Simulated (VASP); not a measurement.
# Sm2ZnTe3 (P6/mmm) in VASP: notebook

Runs on Sm2ZnTe3. Level: PBE. Tasks: relaxation of cell and atoms, single point.

All numbers are computed with VASP 6.6.1; they aren't measurements. Logs are shortened: lines on timing, memory, paths and dates and some standing lists are left out, and cuts for length are marked.

### Step 1. The cell of the first run

The structure is hexagonal, space group P6/mmm (No. 191). The conventional cell has a = 6.951 Å, b = 6.951 Å, c = 4.033 Å, α = 90.00°, β = 90.00°, γ = 120.00°. Sm (site symmetry -6m2) has 6 Te at 2.84 Å within 3.7 Å. Within 5.3 Å of Zn (site symmetry 6/mmm) lie 6 Sm at 4.01 Å and 12 Te at 4.02 Å and 2 Zn at 4.03 Å. Te (site symmetry mmm) has 4 Sm at 2.84 Å and 4 Te at 3.48 Å within 3.7 Å.

The cell was generated, and may not be a known phase.

### Step 2. Relaxation of cell and atoms, PBE

Contents of INCAR:

```
PREC = Accurate
ENCUT = 500
EDIFF = 1E-7
ISMEAR = 0
SIGMA = 0.1
LREAL = F
LASPH = T
NELM = 200
ALGO = Normal
ISIF = 3
LWAVE = F
LCHARG = F
GGA = PE
IBRION = 2
NSW = 90
EDIFFG = -0.04
GGA_COMPAT = F
NELMIN = 4
LMAXMIX = 6
```

Contents of KPOINTS:

```
regular mesh
0
Gamma
  3 3 4
```

Contents of POSCAR:

```
Sm2ZnTe3
1.0
    6.9507214100      0.0000000000      0.0000000000
   -3.4753607000      6.0195013100      0.0000000000
    0.0000000000      0.0000000000      4.0327348200
Sm Zn Te
2 1 3
Direct
    0.3333333300      0.6666666700      0.5000000000
    0.6666666700      0.3333333300      0.5000000000
    0.0000000000      0.0000000000      0.5000000000
    0.0000000000      0.5000000000      0.0000000000
    0.5000000000      0.0000000000      0.0000000000
    0.5000000000      0.5000000000      0.0000000000
```

Potentials or basis: VASP PAW PBE potentials, release 64 (Sm_3, Zn, Te), 4f in core.

The run is started by

```sh
> cat potpaw_PBE.64/Sm_3/POTCAR potpaw_PBE.64/Zn/POTCAR potpaw_PBE.64/Te/POTCAR > POTCAR
> mpirun -np 1 vasp_std > vasp.out
```

OUTCAR:

```text
PREC = Accurate
   ENCUT = 500
   EDIFF = 1E-7
   ISMEAR = 0
   LREAL = F
   LASPH = T
   NELM = 200
   ISIF = 3
   GGA = PE
   IBRION = 2
   NSW = 90
   EDIFFG = -0.04
   NELMIN = 4

 ion  position               nearest neighbor table
   1  0.333  0.667  0.500-   5 2.84   5 2.84   4 2.84   4 2.84   6 2.84   6 2.84
   2  0.667  0.333  0.500-   5 2.84   5 2.84   4 2.84   4 2.84   6 2.84   6 2.84
   3  0.000  0.000  0.500-
   4  0.000  0.500  0.000-   1 2.84   2 2.84   1 2.84   2 2.84   5 3.48   5 3.48   6 3.48   6 3.48

   5  0.500  0.000  0.000-   1 2.84   2 2.84   1 2.84   2 2.84   6 3.48   6 3.48   4 3.48   4 3.48

   6  0.500  0.500  0.000-   1 2.84   2 2.84   1 2.84   2 2.84   5 3.48   5 3.48   4 3.48   4 3.48

  LATTYP: Found a hexagonal cell.
 ALAT       =     6.9507214100
 C/A-ratio  =     0.5801893907

  Lattice vectors:

 A1 = (   6.9507214100,   0.0000000000,   0.0000000000)
 A2 = (  -3.4753607000,   6.0195013100,   0.0000000000)
 A3 = (   0.0000000000,   0.0000000000,   4.0327348200)

Analysis of symmetry for initial positions (statically):
=====================================================================
 Subroutine PRICEL returns:
 Original cell was already a primitive cell.

 Routine SETGRP: Setting up the symmetry group for a
 hexagonal supercell.

 Subroutine GETGRP returns: Found 24 space group operations
 (whereof 24 operations were pure point group operations)
 out of a pool of 24 trial point group operations.

The static configuration has the point symmetry D_6h.

Analysis of symmetry for dynamics (positions and initial velocities):
=====================================================================
 Subroutine PRICEL returns:
 Original cell was already a primitive cell.

 Routine SETGRP: Setting up the symmetry group for a
 hexagonal supercell.

 Subroutine GETGRP returns: Found 24 space group operations
 (whereof 24 operations were pure point group operations)
 out of a pool of 24 trial point group operations.

The dynamic configuration has the point symmetry D_6h.

 Subroutine INISYM returns: Found 24 space group operations
 (whereof 24 operations are pure point group operations),
 and found     1 'primitive' translations

----------------------------------------------------------------------------------------

                                     Primitive cell

  volume of cell :     168.7291

  direct lattice vectors                    reciprocal lattice vectors
     6.950721410  0.000000000  0.000000000     0.143869958  0.083063359  0.000000000
    -3.475360700  6.019501310  0.000000000     0.000000000  0.166126719  0.000000000
[... 64 lines left out ...]
   ions per type =               2   1   3
   NGX,Y,Z   is equivalent  to a cutoff of  12.92, 12.92, 12.37 a.u.
   NGXF,Y,Z  is equivalent  to a cutoff of  25.83, 25.83, 24.73 a.u.
 SYSTEM =  unknown system
   PREC   = accura    normal or accurate (medium, high low for compatibility)
   ISTART =      0    job   : 0-new  1-cont  2-samecut
   ICHARG =      2    charge: 1-file 2-atom 10-const
   ISPIN  =      1    spin polarized calculation?
   LNONCOLLINEAR =      F non collinear calculations
   LSORBIT =      F    spin-orbit coupling
   LASPH  =      T    aspherical Exc in radial PAW
   ENCUT  =  500.0 eV  36.75 Ry    6.06 a.u.  12.67 12.67  7.35*2*pi/ulx,y,z
   NELM   =    200;   NELMIN=  4; NELMDL= -5     # of ELM steps
   EDIFF  = 0.1E-06   stopping-criterion for ELM
   LREAL  =      F    real-space projection
   EDIFFG = -.4E-01   stopping-criterion for IOM
   NSW    =     90    number of steps for IOM
   IBRION =      2    ionic relax: 0-MD 1-quasi-New 2-CG
   NFREE  =      1    steps in history (QN), initial steepest desc. (CG)
   ISIF   =      3    stress and relaxation
   ISYM   =      2    0-nonsym 1-usesym 2-fastsym
   POTIM  = 0.5000    time-step for ionic-motion
   TEBEG  =    0.0;   TEEND  =   0.0 temperature during run
   PSTRESS=    0.0 pullay stress
   NELECT =      52.0000    total number of electrons
   NUPDOWN=      -1.0000    fix difference up-down
   EMIN   =  10.00;   EMAX   =-10.00  energy-range for DOS
   EFERMI =   0.00;   METHOD = LEGACY
   ISMEAR =     0;   SIGMA  =   0.10  broadening in eV -4-tet -1-fermi 0-gaus
   EFERMI_NEDOS =   21; number of points for ismear=-14 and -15
   IALGO  =     38    algorithm
   IMIX   =      4    mixing-type and parameters
     AMIX     =   0.40;   BMIX     =  1.00
     AMIX_MAG =   1.60;   BMIX_MAG =  1.00
  volume/ion in A,a.u.               =      28.12       189.77
  Fermi-wavevector in a.u.,A,eV,Ry     =   1.105807  2.089672 16.637322  1.222809
  Thomas-Fermi vector in A             =   2.242299
   LORBIT       =      0    0 simple, 1 ext, 2 COOP (PROOUT), +10 PAW based schemes
   GGA     = PE    functional components
   LHFCALC =     F    Hartree Fock is set to
   AEXX    =    0.0000 exact exchange contribution
   IVDW    =     0    specifies the selected vdW correction
   LEPSILON=     F    determine dielectric tensor
   LRPA    =     F    only Hartree local field effects (RPA)
 conjugate gradient relaxation of ions
 non-spin polarized calculation
 Gauss-broadening in eV      SIGMA  =   0.10
  energy-cutoff  :      500.00
  volume of cell :      168.73
 maximum number of plane-waves:      4335
 NGX is ok and might be reduce to    54

--------------------------------------- Ionic step        1  -------------------------------------------

 number of electron      52.0000024 magnetization

 Free energy of the ion-electron system (eV)
  ---------------------------------------------------
  ext. energy  EPLUGINS =         0.00000000
  ---------------------------------------------------
  free energy    TOTEN  =       -22.34411153 eV

  energy without entropy =      -22.34002483  energy(sigma->0) =      -22.34206818

 E-fermi :   5.4371     XC(G=0):  -9.7068

 val. band max:        5.3114818572   @ k =   0.3333   0.0000   0.5000
 cond. band min:       5.5374814132   @ k =   0.0000   0.0000   0.2500
 fundamental gap:      0.2259995559
 Fermi energy:         5.4370515902

 k-point     1 :       0.0000    0.0000    0.0000
  band No.  band energies     occupation
      1     -35.7125      2.00000
      2     -35.6953      2.00000
      3     -15.5404      2.00000
      4     -15.5404      2.00000
      5     -15.3853      2.00000
      6     -15.2827      2.00000
[... 454 lines left out ...]
--------------------------------------- Ionic step        5  -------------------------------------------

 number of electron      51.9999972 magnetization

 Free energy of the ion-electron system (eV)
  ---------------------------------------------------
  ext. energy  EPLUGINS =         0.00000000
  ---------------------------------------------------
  free energy    TOTEN  =       -25.30948066 eV

  energy without entropy =      -25.30862801  energy(sigma->0) =      -25.30905434

 E-fermi :   2.4567     XC(G=0):  -8.2441

 val. band max:        2.3074382431   @ k =   0.0000   0.0000   0.2500
 cond. band min:       2.5761124905   @ k =   0.0000   0.0000   0.5000
 fundamental gap:      0.2686742474
 Fermi energy:         2.4567022692

 k-point     1 :       0.0000    0.0000    0.0000
  band No.  band energies     occupation
      1     -39.3113      2.00000
      2     -39.3097      2.00000
      3     -18.7662      2.00000
      4     -18.7662      2.00000
      5     -18.7160      2.00000
      6     -18.7160      2.00000
[... 328 lines left out ...]
  FREE ENERGIE OF THE ION-ELECTRON SYSTEM (eV)
  ---------------------------------------------------
  free  energy   TOTEN  =       -25.3094806631 eV

  energy  without entropy=      -25.3086280114  energy(sigma->0) =      -25.30905434

 reached required accuracy - stopping structural energy minimisation
```

OSZICAR:

```text
N       E                     dE             d eps       ncg     rms          rms(c)
DAV:   1     0.454208721078E+03    0.45421E+03   -0.23456E+04   558   0.155E+03
DAV:   2     0.842862979239E+01   -0.44578E+03   -0.43810E+03   629   0.395E+02
DAV:   3    -0.225388037312E+02   -0.30967E+02   -0.30585E+02   677   0.103E+02
[... 64 lines left out ...]
DAV:   6    -0.253094013156E+02   -0.13963E-03   -0.49376E-04   706   0.133E-01    0.371E-02
DAV:   7    -0.253094722524E+02   -0.70937E-04   -0.13067E-04   650   0.556E-02    0.913E-03
DAV:   8    -0.253094793047E+02   -0.70523E-05   -0.87691E-06   635   0.127E-02    0.660E-03
DAV:   9    -0.253094805708E+02   -0.12661E-05   -0.54743E-06   636   0.870E-03    0.145E-03
DAV:  10    -0.253094806631E+02   -0.92287E-07   -0.35167E-07   505   0.258E-03
   5 F= -.25309481E+02 E0= -.25309054E+02  d E =-.515060E+00
```

Wall time 3.7 min (1 thread of AMD EPYC 7R13 (Zen 3), shared host); peak memory 0.28 GiB.

Results:

* Free energy: -25.3095 eV
* Relaxed volume: 39.04 Å³/atom
* Relaxed cell: a = 8.105 Å, b = 8.105 Å, c = 4.117 Å, α = 90.00°, β = 90.00°, γ = 120.00°
* Space group after relaxing (to 0.1 Å): P6/mmm (No. 191)
* Energy gained by relaxing: 494.2 meV/atom
* Ionic steps: 5
* Pressure after relaxing: 0.0 GPa
* Band gap on the k mesh: zero (bands 26 and 27 overlap by 0.33 eV)

Stress tensor (GPa, compression positive):
```
 0.04  0.00  0.00
 0.00  0.04  0.00
 0.00  0.00 -0.06
```

Step by step:
| step | energy change (eV) | largest force (eV/Å) | pressure (GPa) | volume (Å³) |
| --- | --- | --- | --- | --- |
| 1 | 0.0000 | 0.0000 | 18.87 | 168.73 |
| 2 | -1.7080 | 0.0000 | -4.53 | 263.17 |
| 3 | -2.4503 | 0.0000 | 0.26 | 220.86 |
| 4 | -2.8266 | 0.0000 | 0.08 | 227.78 |
| 5 | -2.9654 | 0.0000 | 0.01 | 234.21 |

Final structure:
```
Sm Zn Te
1.0
     8.10461    0.00000    0.00000
    -4.05231    7.01880    0.00000
     0.00000    0.00000    4.11728
Sm Zn Te
2 1 3
Direct
  0.33333 0.66667 0.50000
  0.66667 0.33333 0.50000
  0.00000 0.00000 0.50000
  0.00000 0.50000 0.00000
  0.50000 0.00000 0.00000
  0.50000 0.50000 0.00000
```

Caveat: the k points lie up to 0.38 Å⁻¹ apart in the final cell; the volume moved by over 15 % at a fixed basis, so the end points are rough; spin-orbit coupling is left out, which moves the levels of the heavy elements; the 4f electrons are frozen in the core, so they carry no moment and show no levels.

### Step 3. Single point, PBE

This run uses another cell than the first one, of 38.92 Å³/atom.

Contents of INCAR:

```
SYSTEM = Sm2ZnTe3
  PREC = Accurate
  ENCUT = 500
  EDIFF = 1E-6
  ISMEAR = 0
  SIGMA = 0.1
  LREAL = .False.
  LASPH = .True.
  NELM = 200
  ALGO = Normal
  ISIF = 2
  LWAVE = .False.
  LCHARG = .False.
  GGA = PE
  NBANDS = 35
  GGA_COMPAT = .False.
  LMAXMIX = 6
```

Contents of KPOINTS:

```
regular mesh
0
Gamma
  6 6 10
  0 0 0
```

Contents of POSCAR:

```
Sm2ZnTe3
1.0
    8.1176292389      0.0000000000      0.0000000000
   -4.0588146195      7.0300731394      0.0000000000
    0.0000000000      0.0000000000      4.0920288132
Sm Zn Te
2 1 3
Direct
    0.3333333333      0.6666666667      0.5000000000
    0.6666666667      0.3333333333      0.5000000000
    0.0000000000      0.0000000000      0.5000000000
    0.0000000000      0.5000000000      0.0000000000
    0.5000000000      0.0000000000      0.0000000000
    0.5000000000      0.5000000000      0.0000000000
```

Potentials or basis: VASP PAW PBE potentials, release 64 (Sm_3, Zn, Te), 4f in core.

The run is started by

```sh
> cat potpaw_PBE.64/Sm_3/POTCAR potpaw_PBE.64/Zn/POTCAR potpaw_PBE.64/Te/POTCAR > POTCAR
> mpirun -np 1 vasp_std > vasp.out
```

It took 4.4 min on 1 thread of AMD EPYC 7R13 (Zen 3), shared host; peak memory 0.48 GiB.

The run converged. Its results:

- Free energy: -25.3649 eV
- Pressure: 0.2 GPa
- Band gap on the k mesh: zero (bands 26 and 27 overlap by 0.36 eV)

Stress tensor (GPa, compression positive):
```
0.15 0.00 0.00
0.00 0.15 0.00
0.00 0.00 0.25
```

Levels at points of the mesh, in eV from the Fermi level:
```
           k point  band 24  band 25  band 26  band 27  band 28  band 29
(0.00, 0.00, 0.00)    -1.22    -0.73    -0.45    -0.29     1.44     1.44
(0.50, 0.00, 0.00)    -1.19    -1.15    -1.08     0.42     1.24     1.67
(0.00, 0.00, 0.50)    -0.79    -0.79     0.07     0.96     0.96     2.17
(0.50, 0.00, 0.50)    -1.34    -1.19    -0.30     1.47     1.74     1.86
```

Caveat: spin-orbit coupling is left out, which moves the levels of the heavy elements; the 4f electrons are frozen in the core, so they carry no moment and show no levels. Spin polarisation is off, so any magnetic state and its effect on volume and gap are missing.

### Step 4. Relaxation of cell and atoms, PBE

This run uses another cell than the first one, of 38.88 Å³/atom.

Contents of INCAR:

```
SYSTEM = Sm2ZnTe3
  PREC = Accurate
  ENCUT = 500
  EDIFF = 1E-7
  ISMEAR = 0
  SIGMA = 0.1
  LREAL = .FALSE.
  LASPH = .TRUE.
  NELM = 200
  ALGO = Normal
  ISIF = 3
  LWAVE = .FALSE.
  LCHARG = .FALSE.
  GGA = PE
  IBRION = 2
  NSW = 100
  EDIFFG = -0.01
  GGA_COMPAT = .FALSE.
  NELMIN = 4
  LMAXMIX = 6
```

Contents of KPOINTS:

```
Automatic mesh
0
G
  6 6 10
  0 0 0
```

POSCAR, as its differences from that of step 3:

```diff
@@ -2,5 +2,5 @@
 1.0
-    8.1176292389      0.0000000000      0.0000000000
-   -4.0588146195      7.0300731394      0.0000000000
-    0.0000000000      0.0000000000      4.0920288132
+    8.1012591035      0.0000000000      0.0000000000
+   -4.0506295518      7.0158961863      0.0000000000
+    0.0000000000      0.0000000000      4.1043301062
 Sm Zn Te
```

The run is started by

```sh
> cat potpaw_PBE.64/Sm_3/POTCAR potpaw_PBE.64/Zn/POTCAR potpaw_PBE.64/Te/POTCAR > POTCAR
> mpirun -np 1 vasp_std > vasp.out
```

Wall time 9.8 min (1 thread of AMD EPYC 7R13 (Zen 3), shared host); peak memory 0.5 GiB.

It converged, with:

| Item | Value |
| --- | --- |
| Free energy | -25.3656 eV |
| Relaxed volume | 39.12 Å³/atom |
| Relaxed cell | a = 8.128 Å, b = 8.128 Å, c = 4.102 Å, α = 90.00°, β = 90.00°, γ = 120.00° |
| Space group after relaxing (to 0.1 Å) | P6/mmm (No. 191) |
| Energy gained by relaxing | 0.2 meV/atom |
| Ionic steps | 4 |
| Pressure after relaxing | 0.0 GPa |
| Band gap on the k mesh | zero (bands 26 and 27 overlap by 0.35 eV) |

Step by step:
| step | energy change (eV) | largest force (eV/Å) | pressure (GPa) | volume (Å³) |
| --- | --- | --- | --- | --- |
| 1 | 0.0000 | 0.0000 | 0.17 | 233.28 |
| 2 | -0.0008 | 0.0000 | -0.03 | 234.64 |
| 3 | -0.0008 | 0.0000 | -0.03 | 234.67 |
| 4 | -0.0010 | 0.0000 | -0.01 | 234.70 |

Final structure:
```
CELL_PARAMETERS angstrom
8.12825 0.00000 0.00000
-4.06413 7.03927 0.00000
0.00000 0.00000 4.10187
ATOMIC_POSITIONS crystal
Sm 0.33333 0.66667 0.50000
Sm 0.66667 0.33333 0.50000
Zn 0.00000 0.00000 0.50000
Te 0.00000 0.50000 0.00000
Te 0.50000 0.00000 0.00000
Te 0.50000 0.50000 0.00000
```

Levels at points of the mesh, in eV from the Fermi level:
```tsv
k point	band 24	band 25	band 26	band 27	band 28	band 29
(0.00, 0.00, 0.00)	-1.22	-0.74	-0.44	-0.28	1.44	1.44
(0.50, 0.00, 0.00)	-1.20	-1.15	-1.08	0.42	1.24	1.67
(0.00, 0.00, 0.50)	-0.79	-0.79	0.07	0.96	0.96	2.18
(0.50, 0.00, 0.50)	-1.33	-1.19	-0.31	1.47	1.73	1.85
```

Caveat: spin-orbit coupling is left out, which moves the levels of the heavy elements; the 4f electrons are frozen in the core, so they carry no moment and show no levels. Spin polarisation is off, so any magnetic state and its effect on volume and gap are missing.

### Step 5. Summary

| task | cell | k mesh | gap on the mesh (eV) | pressure (GPa) | relaxed volume (Å³/atom) |
| --- | --- | --- | --- | --- | --- |
| relaxation of cell and atoms | relaxed from a = 6.951, b = 6.951, c = 4.033 Å, angles 90.0, 90.0, 120.0°, 6 atoms | 3 × 3 × 4 | none | 0.0 | 39.04 |
| single point | a = 8.118, b = 8.118, c = 4.092 Å, angles 90.0, 90.0, 120.0°, 6 atoms | 6 × 6 × 10 | none | 0.2 | - |
| relaxation of cell and atoms | relaxed from a = 8.101, b = 8.101, c = 4.104 Å, angles 90.0, 90.0, 120.0°, 6 atoms | 6 × 6 × 10 | none | 0.0 | 39.12 |

Alike in all rows: level PBE; potentials or basis VASP PAW PBE potentials, release 64 (Sm_3, Zn, Te), 4f in core; no spin polarisation; cutoff (eV) 500; smearing gaussian 0.1 eV.

Caveats: some runs use coarse meshes; spin-orbit coupling is left out, which moves the levels of the heavy elements; the 4f electrons are frozen in the core, so they carry no moment and show no levels; the volume moved by over 15 % at a fixed basis, so the end points are rough (at least some runs).

Total energies depend on the potentials used, so only differences within one code and one set of settings carry meaning.

The gap in the log of VASP goes by the Fermi energy; the results here count the filled bands.